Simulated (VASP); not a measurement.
Input of a VASP 6.6.1 run:

The input INCAR:

```
SYSTEM = NbCd3
  PREC = Accurate
  ENCUT = 520
  EDIFF = 1E-6
  ISMEAR = 0
  SIGMA = 0.1
  LREAL = .FALSE.
  LASPH = .TRUE.
  NELM = 60
  ALGO = Fast
  ISIF = 2
  LWAVE = .FALSE.
  LCHARG = .FALSE.
  GGA = PE
  NBANDS = 32
```

KPOINTS

```
regular mesh
0
G
  8 8 8
  0 0 0
```

File POSCAR:

```
NbCd3
1.0
    4.1275770494      0.0297781177      0.0151699194
    0.0297781177      4.2166488315      0.0825767667
    0.0151699194      0.0825767667      4.2025931895
Nb Cd
1 3
Direct
   -0.0138188106      0.0402971497     -0.0160814235
    0.0222238346      0.5395228676      0.5031391358
    0.4628342000      0.0106915914      0.4784267595
    0.5358721514      0.5373569944     -0.0529967826
```

Potentials or basis: VASP PAW PBE potentials, release 64 (Nb_sv, Cd).

Command:

```bash
$ cat potpaw_PBE.64/Nb_sv/POTCAR potpaw_PBE.64/Cd/POTCAR > POTCAR
$ mpirun -np 1 vasp_std > vasp.out
```

Task: Estimate the largest force.

Result: 1.734 eV/Å.

Task: Predict the pressure.

Result: 13.8 GPa.

Forces in eV/Å, atoms in the order of the input:
```
Nb   0.576 -0.309  0.244
Cd  -0.589 -0.402 -1.151
Cd   1.028  0.985 -0.472
Cd  -1.015 -0.274  1.379
```

Caveat: the cell differs from its parent crystal (atoms moved at random and the cell strained at random); forces of over 1 eV/Å act on the atoms, so gaps and moduli don't describe the material at rest.

The PBE single point behind this (4 atoms in its input) took 6.4 min of wall time on one MPI rank of Intel Xeon Platinum 8488C (Sapphire Rapids). The host was shared, so the time is rough.
